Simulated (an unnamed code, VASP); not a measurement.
**CrO2 in VASP and in the unnamed code**

```
Cr O
1.0
     4.42100    0.00000    0.00000
     0.00000    4.42100    0.00000
     0.00000    0.00000    2.91700
Cr O
2 4
Cartesian
  0.0000 0.0000 0.0000
  2.2105 2.2105 1.4585
  1.3307 1.3307 0.0000
  0.8798 3.5412 1.4585
  3.0903 3.0903 0.0000
  3.5412 0.8798 1.4585
```

Alike in both runs: task single point; functional PBEsol; k mesh 4 × 4 × 6; occupations gaussian, width 0.1 eV; collinear spin.

|  | VASP | unnamed code |
| --- | --- | --- |
| version | VASP 6.6.1 | unnamed code |
| potentials or method | VASP PAW PBE potentials, release 64 (Cr_sv, O) | scalar-relativistic, plane waves, PAW |
| plane-wave cutoff (eV) | 700 | 420 |
| valence electrons in the cell | 52 | 52 |

|  | VASP | unnamed code | unnamed code less VASP |
| --- | --- | --- | --- |
| gap on the k mesh at the Fermi level (eV) | none | none | - |
| pressure (GPa) | -7.2 | -6.3 | +0.81 |
| traceless stress, the component that is largest in VASP (GPa) | -1.65 | -1.72 | -0.066 |
| rms of the force components (eV/Å) | 0.156 | 0.158 | +0.0019 |
| net moment per atom (μB) | 0.67 | 0.67 | 0.000 |
| size of the moment on the site where the two differ most (μB) | 1.93 | 1.71 | -0.219 |

VASP's potentials were made for PBE, not for PBEsol. Site moments also hang on the region over which each program counts them. Atom by atom the forces differ by 0.002 eV/Å (rms over components). A gap of «none» marks a metal or a gap that the smearing closes.

Cost of the runs:

- unnamed code: 14 s of wall time on 1 thread of an Intel Xeon at 2.5 GHz (Skylake/Cascade Lake), started by `dft run input.yaml --threads 1 --pin off --max-ram 3072MiB --backend cpu --events-out ev --progress --plain --runs-dir out`.

Each time is that of a single run on a shared host, so it is rough. A run may also have computed things that aren't shown. The unnamed code was a development build.
